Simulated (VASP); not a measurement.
# Bi3B2 (P6/mmm) in VASP: further runs

The runs below take Bi3B2 through single point, relaxation of cell and atoms, with PBE.

Program: VASP 6.6.1. These are calculated values, not measurements. Logs are shortened: lines on timing, memory, paths and dates and some standing lists are left out, and cuts for length are marked.

**1. The cell of the first run**

Symmetry: P6/mmm, No. 191, hexagonal system. The conventional cell has a = 6.796 Å, b = 6.796 Å, c = 3.611 Å, α = 90.00°, β = 90.00°, γ = 120.00°. B (site symmetry -6m2) has 6 Bi at 2.67 Å and 2 B at 3.61 Å within 3.7 Å. Within 3.7 Å of Bi (site symmetry mmm) lie 4 B at 2.67 Å and 6 Bi at 3.40 to 3.61 Å.

The cell was generated, and may not be a known phase.

**2. Single point, PBE**

Contents of INCAR:

```
SYSTEM = Bi3B2
PREC = Accurate
ENCUT = 520
EDIFF = 1E-6
ISMEAR = 0
SIGMA = 0.1
LREAL = .FALSE.
LASPH = .TRUE.
NELM = 60
ALGO = Fast
ISIF = 2
LWAVE = .FALSE.
LCHARG = .FALSE.
GGA = PE
NBANDS = 34
```

Contents of KPOINTS:

```
Automatic mesh
0
G
  6 6 10
  0 0 0
```

Contents of POSCAR:

```
Bi3B2
1.0
    6.7959617905      0.0000000000      0.0000000000
   -3.3979808953      5.8854755538      0.0000000000
    0.0000000000      0.0000000000      3.6108123006
B Bi
2 3
Direct
    0.6666666667      0.3333333333      0.5000000000
    0.3333333333      0.6666666667      0.5000000000
    0.5000000000      0.0000000000      0.0000000000
    0.0000000000      0.5000000000      0.0000000000
    0.5000000000      0.5000000000      0.0000000000
```

Potentials or basis: VASP PAW PBE potentials, release 64 (B, Bi_d).

Launch:

```
> cat potpaw_PBE.64/B/POTCAR potpaw_PBE.64/Bi_d/POTCAR > POTCAR
> mpirun -np 1 vasp_std > vasp.out
```

OUTCAR:

```text
SYSTEM = Bi3B2
   PREC = Accurate
   ENCUT = 520
   EDIFF = 1E-6
   ISMEAR = 0
   LREAL = .FALSE.
   LASPH = .TRUE.
   NELM = 60
   ISIF = 2
   GGA = PE

 ion  position               nearest neighbor table
   1  0.667  0.333  0.500-   4 2.67   4 2.67   3 2.67   3 2.67   5 2.67   5 2.67
   2  0.333  0.667  0.500-   4 2.67   4 2.67   3 2.67   3 2.67   5 2.67   5 2.67
   3  0.500  0.000  0.000-   1 2.67   2 2.67   1 2.67   2 2.67   4 3.40   4 3.40   5 3.40   5 3.40

   4  0.000  0.500  0.000-   1 2.67   2 2.67   1 2.67   2 2.67   5 3.40   5 3.40   3 3.40   3 3.40

   5  0.500  0.500  0.000-   1 2.67   2 2.67   1 2.67   2 2.67   4 3.40   4 3.40   3 3.40   3 3.40

  LATTYP: Found a hexagonal cell.
 ALAT       =     6.7959617905
 C/A-ratio  =     0.5313173340

  Lattice vectors:

 A1 = (   6.7959617905,   0.0000000000,   0.0000000000)
 A2 = (  -3.3979808953,   5.8854755538,   0.0000000000)
 A3 = (   0.0000000000,   0.0000000000,   3.6108123006)

Analysis of symmetry for initial positions (statically):
=====================================================================
 Subroutine PRICEL returns:
 Original cell was already a primitive cell.

 Routine SETGRP: Setting up the symmetry group for a
 hexagonal supercell.

 Subroutine GETGRP returns: Found 24 space group operations
 (whereof 24 operations were pure point group operations)
 out of a pool of 24 trial point group operations.

The static configuration has the point symmetry D_6h.

Analysis of symmetry for dynamics (positions and initial velocities):
=====================================================================
 Subroutine PRICEL returns:
 Original cell was already a primitive cell.

 Routine SETGRP: Setting up the symmetry group for a
 hexagonal supercell.

 Subroutine GETGRP returns: Found 24 space group operations
 (whereof 24 operations were pure point group operations)
 out of a pool of 24 trial point group operations.

The dynamic configuration has the point symmetry D_6h.

 Subroutine INISYM returns: Found 24 space group operations
 (whereof 24 operations are pure point group operations),
 and found     1 'primitive' translations

----------------------------------------------------------------------------------------

                                     Primitive cell

  volume of cell :     144.4233

  direct lattice vectors                    reciprocal lattice vectors
     6.795961790  0.000000000  0.000000000     0.147146207  0.084954902  0.000000000
    -3.397980895  5.885475554  0.000000000     0.000000000  0.169909804  0.000000000
     0.000000000  0.000000000  3.610812301     0.000000000  0.000000000  0.276945994

  length of vectors
     6.795961790  6.795961791  3.610812301     0.169909804  0.169909804  0.276945994

  position of ions in fractional coordinates (direct lattice)
     0.666666667  0.333333333  0.500000000
     0.333333333  0.666666667  0.500000000
     0.500000000  0.000000000  0.000000000
     1.000000000  0.500000000  0.000000000
     0.500000000  0.500000000  0.000000000

  ion indices of the primitive-cell ions
   primitive index   ion index
                 1           1
                 2           2
                 3           3
                 4           4
                 5           5

----------------------------------------------------------------------------------------

 KPOINTS: Automatic mesh

Automatic generation of k-mesh.
 Grid dimensions read from file:
 generate k-points for:    6    6   10

 Generating k-lattice:

  Cartesian coordinates                     Fractional coordinates (reciprocal lattice)
     0.024524368  0.014159150  0.000000000     0.166666667  0.000000000  0.000000000
     0.000000000  0.028318301  0.000000000     0.000000000  0.166666667  0.000000000
     0.000000000  0.000000000  0.027694599     0.000000000  0.000000000  0.100000000

  Length of vectors
     0.028318301  0.028318301  0.027694599

  Shift w.r.t. Gamma in fractional coordinates (k-lattice)
     0.000000000  0.000000000  0.000000000

 Subroutine IBZKPT returns following result:
 ===========================================

 Found     42 irreducible k-points:

 Following reciprocal coordinates:
            Coordinates               Weight
  0.000000  0.000000  0.000000      1.000000
  0.166667  0.000000  0.000000      6.000000
  0.333333 -0.000000  0.000000      6.000000
  0.500000 -0.000000  0.000000      3.000000
  0.166667  0.166667  0.000000      6.000000
  0.333333  0.166667  0.000000     12.000000
[... 16 lines left out ...]
  0.166667  0.000000  0.300000     12.000000
  0.333333 -0.000000  0.300000     12.000000
 [... further k-points ...]
   k-points           NKPTS =     42   k-points in BZ     NKDIM =     42   number of bands    NBANDS=     34
   number of dos      NEDOS =    301   number of ions     NIONS =      5
   total plane-waves  NPLWV =  81648
   dimension x,y,z NGX =    54 NGY =   54 NGZ =   28
   dimension x,y,z NGXF=   108 NGYF=  108 NGZF=   56
   ions per type =               2   3
   NGX,Y,Z   is equivalent  to a cutoff of  13.21, 13.21, 12.89 a.u.
   NGXF,Y,Z  is equivalent  to a cutoff of  26.42, 26.42, 25.78 a.u.
 SYSTEM =  Bi3B2
   PREC   = accura    normal or accurate (medium, high low for compatibility)
   ISTART =      0    job   : 0-new  1-cont  2-samecut
   ICHARG =      2    charge: 1-file 2-atom 10-const
   ISPIN  =      1    spin polarized calculation?
   LNONCOLLINEAR =      F non collinear calculations
   LSORBIT =      F    spin-orbit coupling
   LASPH  =      T    aspherical Exc in radial PAW
   ENCUT  =  520.0 eV  38.22 Ry    6.18 a.u.  12.64 12.64  6.71*2*pi/ulx,y,z
   NELM   =     60;   NELMIN=  2; NELMDL= -5     # of ELM steps
   EDIFF  = 0.1E-05   stopping-criterion for ELM
   LREAL  =      F    real-space projection
   EDIFFG = 0.1E-04   stopping-criterion for IOM
   NSW    =      0    number of steps for IOM
   IBRION =     -1    ionic relax: 0-MD 1-quasi-New 2-CG
   NFREE  =      0    steps in history (QN), initial steepest desc. (CG)
   ISIF   =      2    stress and relaxation
   ISYM   =      2    0-nonsym 1-usesym 2-fastsym
   POTIM  = 0.5000    time-step for ionic-motion
   TEBEG  =    0.0;   TEEND  =   0.0 temperature during run
   PSTRESS=    0.0 pullay stress
   NELECT =      51.0000    total number of electrons
   NUPDOWN=      -1.0000    fix difference up-down
   EMIN   =  10.00;   EMAX   =-10.00  energy-range for DOS
   EFERMI =   0.00;   METHOD = LEGACY
   ISMEAR =     0;   SIGMA  =   0.10  broadening in eV -4-tet -1-fermi 0-gaus
   EFERMI_NEDOS =   21; number of points for ismear=-14 and -15
   IALGO  =     68    algorithm
   IMIX   =      4    mixing-type and parameters
     AMIX     =   0.40;   BMIX     =  1.00
     AMIX_MAG =   1.60;   BMIX_MAG =  1.00
  volume/ion in A,a.u.               =      28.88       194.92
  Fermi-wavevector in a.u.,A,eV,Ry     =   1.157140  2.186677 18.217821  1.338972
  Thomas-Fermi vector in A             =   2.293754
   LORBIT       =      0    0 simple, 1 ext, 2 COOP (PROOUT), +10 PAW based schemes
   GGA     = PE    functional components
   LHFCALC =     F    Hartree Fock is set to
   AEXX    =    0.0000 exact exchange contribution
   IVDW    =     0    specifies the selected vdW correction
   LEPSILON=     F    determine dielectric tensor
   LRPA    =     F    only Hartree local field effects (RPA)
 non-spin polarized calculation
 RMM-DIIS sequential band-by-band and
 Gauss-broadening in eV      SIGMA  =   0.10
  energy-cutoff  :      520.00
  volume of cell :      144.42
 maximum number of plane-waves:      3938
 NGX is ok and might be reduce to    54

 number of electron      50.9999991 magnetization

 Free energy of the ion-electron system (eV)
  ---------------------------------------------------
  ext. energy  EPLUGINS =         0.00000000
  ---------------------------------------------------
  free energy    TOTEN  =       -19.25979248 eV

  energy without entropy =      -19.24765653  energy(sigma->0) =      -19.25372451

 E-fermi :   4.6590     XC(G=0):  -8.7122

 val. band max:        4.6466816715   @ k =   0.3333   0.1667   0.5000
 cond. band min:       4.6693658019   @ k =   0.0000   0.0000   0.1000
 fundamental gap:      0.0226841304
 Fermi energy:         4.6589556180

 k-point     1 :       0.0000    0.0000    0.0000
  band No.  band energies     occupation
      1     -18.2538      2.00000
      2     -18.2208      2.00000
      3     -18.2208      2.00000
      4     -18.1741      2.00000
      5     -18.1378      2.00000
      6     -18.1253      2.00000
[... 26 lines left out ...]
     33       7.8059      0.00000
     34      10.9533      0.00000

 k-point     2 :       0.1667    0.0000    0.0000
  band No.  band energies     occupation
      1     -18.2438      2.00000
      2     -18.2167      2.00000
      3     -18.2074      2.00000
      4     -18.1716      2.00000
      5     -18.1327      2.00000
      6     -18.1285      2.00000
[... 26 lines left out ...]
     33       8.2497      0.00000
     34      10.6323      0.00000

 k-point     3 :       0.3333   -0.0000    0.0000
  band No.  band energies     occupation
      1     -18.2300      2.00000
      2     -18.1936      2.00000
      3     -18.1721      2.00000
      4     -18.1645      2.00000
      5     -18.1370      2.00000
      6     -18.1249      2.00000
[... 26 lines left out ...]
     33       9.0595      0.00000
     34      10.1949      0.00000

 k-point     4 :       0.5000   -0.0000    0.0000
  band No.  band energies     occupation
      1     -18.2268      2.00000
      2     -18.1654      2.00000
      3     -18.1494      2.00000
      4     -18.1462      2.00000
      5     -18.1414      2.00000
      6     -18.1292      2.00000
[... 26 lines left out ...]
     33       9.5607      0.00000
     34       9.7019      0.00000

 k-point     5 :       0.1667    0.1667    0.0000
  band No.  band energies     occupation
      1     -18.2267      2.00000
      2     -18.2109      2.00000
      3     -18.1811      2.00000
      4     -18.1660      2.00000
      5     -18.1348      2.00000
      6     -18.1245      2.00000
[... 621 lines left out ...]
 k-point    22 :       0.0000    0.0000    0.3000
  band No.  band energies     occupation
      1     -18.2409      2.00000
      2     -18.2098      2.00000
      3     -18.2098      2.00000
      4     -18.1775      2.00000
      5     -18.1201      2.00000
      6     -18.1201      2.00000
[... 26 lines left out ...]
     33       9.3903      0.00000
     34      10.1733      0.00000

 k-point    23 :       0.1667    0.0000    0.3000
  band No.  band energies     occupation
      1     -18.2309      2.00000
      2     -18.2061      2.00000
      3     -18.1960      2.00000
      4     -18.1718      2.00000
      5     -18.1197      2.00000
      6     -18.1169      2.00000
[... 26 lines left out ...]
     33       9.6999      0.00000
     34      10.3045      0.00000

 k-point    24 :       0.3333   -0.0000    0.3000
  band No.  band energies     occupation
      1     -18.2169      2.00000
      2     -18.1853      2.00000
      3     -18.1586      2.00000
      4     -18.1580      2.00000
      5     -18.1176      2.00000
      6     -18.1110      2.00000
[... 26 lines left out ...]
     33       9.8341      0.00000
     34      10.4978      0.00000

 [... further k-points ...]

------------------------ aborting loop because EDIFF is reached ----------------------------------------

  FORCE on cell =-STRESS in cart. coord.  units (eV):
  Direction    XX          YY          ZZ          XY          YZ          ZX
  --------------------------------------------------------------------------------------
  -------------------------------------------------------------------------------------
  Total       -0.0208460     -0.0208460      0.0049612      0.0000000     -0.0000000      0.0000000
  in kB       -0.2312578     -0.2312578      0.0550382      0.0000000     -0.0000000      0.0000000
  external PRESSURE =      -0.1358258 kB  Pullay stress =       0.0000000 kB

 VOLUME and BASIS-vectors are now :
 -----------------------------------------------------------------------------
  energy-cutoff  :      520.00
  volume of cell :      144.42
      direct lattice vectors                 reciprocal lattice vectors
     6.795961790  0.000000000  0.000000000     0.147146207  0.084954902  0.000000000
    -3.397980895  5.885475554  0.000000000     0.000000000  0.169909804  0.000000000
     0.000000000  0.000000000  3.610812301     0.000000000  0.000000000  0.276945994

 POSITION                                       TOTAL-FORCE (eV/Angst)
 -----------------------------------------------------------------------------------
      3.39798      1.96183      1.80541        -0.000000      0.000000      0.000000
     -0.00000      3.92365      1.80541         0.000000      0.000000      0.000000
      3.39798      0.00000      0.00000        -0.000000      0.000000      0.000000
     -1.69899      2.94274      0.00000        -0.000000      0.000000      0.000000
      1.69899      2.94274      0.00000        -0.000000      0.000000      0.000000
 -----------------------------------------------------------------------------------
    total drift:                                0.000000     -0.000000      0.000000

  FREE ENERGIE OF THE ION-ELECTRON SYSTEM (eV)
  ---------------------------------------------------
  free  energy   TOTEN  =       -19.2597924844 eV

  energy  without entropy=      -19.2476565317  energy(sigma->0) =      -19.25372451
```

Run time: 5.8 min. Hardware: 1 thread of Intel Xeon 6975P-C (Granite Rapids), shared host; peak memory 0.36 GiB.

What came out:

- Free energy: -19.2598 eV
- Pressure: 0.0 GPa
- Band gap on the k mesh: zero (an odd number of electrons rules out a gap without spin polarisation)

Levels at points of the mesh, in eV from the Fermi level:
```
           k point  band 23  band 24  band 25  band 26  band 27  band 28
(0.00, 0.00, 0.00)    -1.73     0.88     0.88     1.12     2.43     2.43
(0.50, 0.00, 0.00)    -1.24    -1.11    -0.32     0.08     1.38     1.68
(0.00, 0.00, 0.50)    -3.97    -1.79    -1.79     0.33     0.33     2.09
(0.50, 0.00, 0.50)    -2.18    -1.63    -0.74    -0.61     0.25     0.33
```

Caveat: spin-orbit coupling is left out, which moves the levels of the heavy elements.

**3. Relaxation of cell and atoms, PBE**

This run uses another cell than the first one, of 29.09 Å³/atom.

Contents of INCAR:

```
PREC = Accurate
ENCUT = 600
EDIFF = 1E-6
ISMEAR = 0
SIGMA = 0.1
LREAL = F
LASPH = T
NELM = 60
ALGO = Fast
ISIF = 3
LWAVE = F
LCHARG = F
GGA = PE
IBRION = 2
NSW = 100
EDIFFG = -0.01
```

Contents of KPOINTS:

```
regular mesh
0
Gamma
  6 6 10
```

Edit POSCAR of step 2 so:

```diff
@@ -2,5 +2,5 @@
 1.0
-    6.7959617905      0.0000000000      0.0000000000
-   -3.3979808953      5.8854755538      0.0000000000
-    0.0000000000      0.0000000000      3.6108123006
+    6.8826798598      0.0000000000      0.0000000000
+   -3.4413399299      5.9605756047      0.0000000000
+    0.0000000000      0.0000000000      3.5448851336
 B Bi
```

Potentials or basis: VASP PAW PBE potentials, release 64 (B, Bi_d).

Launch:

```
> cat potpaw_PBE.64/B/POTCAR potpaw_PBE.64/Bi_d/POTCAR > POTCAR
> mpirun -np 1 vasp_std > vasp.out
```

Run time: 19 min. Hardware: 1 thread of Intel Xeon 6975P-C (Granite Rapids), shared host; peak memory 0.41 GiB.

Results (log left out):

```
Free energy                           : -19.2606 eV
Relaxed volume                        : 28.90 Å³/atom
Relaxed cell                          : a = 6.796 Å, b = 6.796 Å, c = 3.612 Å, α = 90.00°, β = 90.00°, γ = 120.00°
Space group after relaxing (to 0.1 Å) : P6/mmm (No. 191)
Energy gained by relaxing             : 6.3 meV/atom
Ionic steps                           : 6
Pressure after relaxing               : 0.0 GPa
Band gap on the k mesh                : zero (an odd number of electrons rules out a gap without spin polarisation)
```

The path:
```
step  energy change (eV)  largest force (eV/Å)  pressure (GPa)  volume (Å³)
   1              0.0000                0.0000           -0.09       145.43
   2             -0.0305                0.0000           -0.17       145.05
   3             -0.0311                0.0000           -0.17       144.99
   4             -0.0311                0.0000           -0.17       144.98
   5             -0.0313                0.0000            0.07       144.31
   6             -0.0314                0.0000            0.01       144.48
```

Final structure:
```
B Bi
1.0
     6.79648    0.00000    0.00000
    -3.39824    5.88593    0.00000
     0.00000    0.00000    3.61172
B Bi
2 3
Direct
  0.66667 0.33333 0.50000
  0.33333 0.66667 0.50000
  0.50000 0.00000 0.00000
  0.00000 0.50000 0.00000
  0.50000 0.50000 0.00000
```

Levels at points of the mesh, in eV from the Fermi level:
```
           k point  band 21  band 22  band 23  band 24  band 25  band 26  band 27  band 28  band 29  band 30
(0.00, 0.00, 0.00)    -3.81    -2.02    -1.73     0.88     0.88     1.11     2.43     2.43     2.54     2.59
(0.50, 0.00, 0.00)    -2.39    -2.27    -1.24    -1.12    -0.32     0.08     1.38     1.68     2.94     3.12
(0.00, 0.00, 0.50)    -5.14    -3.97    -3.97    -1.79    -1.79     0.33     0.33     2.09     2.80     3.66
(0.50, 0.00, 0.50)    -4.02    -3.97    -2.18    -1.63    -0.74    -0.61     0.25     0.33     0.66     3.89
```

Caveat: spin-orbit coupling is left out, which moves the levels of the heavy elements.

The gap in the log of VASP goes by the Fermi energy; the results here count the filled bands.